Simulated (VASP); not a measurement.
# H4C7BrN: single point with PBE

The system is H4C7BrN.

```
CELL_PARAMETERS angstrom
5.71556 -0.87677 -0.48310
-0.07029 6.05231 -0.93297
-1.14773 0.02856 5.40130
ATOMIC_POSITIONS crystal
Br 0.70947 0.23162 0.54727
N 0.84221 0.83533 0.72795
C 0.10327 0.58731 0.50344
C 0.86458 0.56571 0.03468
C 0.86419 0.13867 0.08514
C 0.57171 0.60769 0.28338
C 0.30474 0.97835 0.95308
C 0.20970 0.42080 0.90625
C 0.09214 0.99835 0.48118
H 0.54488 0.29955 0.03758
H 0.51930 0.68978 0.94795
H 0.32756 0.39259 0.40535
H 0.29585 0.81012 0.24886
```

```
Program             : VASP 6.6.1
Task                : single point
Functional          : PBE
Potentials or basis : VASP PAW PBE potentials, release 64 (Br, N, C, H)
Cutoff              : 520 eV
k mesh              : 3 × 3 × 3
Occupations         : fermi-dirac, width 0.1 eV
Spin                : no spin polarisation
```

```
Pressure               : -21.8 GPa
Largest force          : 1.869 eV/Å
Band gap on the k mesh : zero (bands 22 and 23 overlap by 0.20 eV)
```

Forces on the atoms (eV/Å):
```
Br   0.231  0.193 -0.138
N    1.322  0.653  0.574
C    0.607 -0.192 -0.435
C    0.009 -0.306  0.465
C    0.219 -0.332 -0.302
C   -0.683 -0.463 -1.677
C   -0.770 -0.166 -0.441
C    0.264  0.654  0.285
C   -0.452 -1.162  0.913
H   -0.230 -0.031  0.134
H   -0.383 -0.362  1.169
H   -0.321  1.278 -0.060
H    0.188  0.237 -0.487
```

Stress tensor (GPa, compression positive):
```
-20.00   2.36   1.15
  2.36 -21.85   2.46
  1.15   2.46 -23.64
```

Levels at points of the mesh, in eV from the Fermi level:
```
           k point  band 18  band 19  band 20  band 21  band 22  band 23  band 24  band 25  band 26  band 27
(0.00, 0.00, 0.00)    -1.15    -0.83    -0.42    -0.25    -0.11     0.19     0.47     0.73     1.08     1.38
```

It took 2.4 min on 1 thread of Intel(R) Xeon(R) Processor (Emerald Rapids), on a shared host, peak memory 0.33 GiB.

Caveat: the k points lie up to 0.40 Å⁻¹ apart.
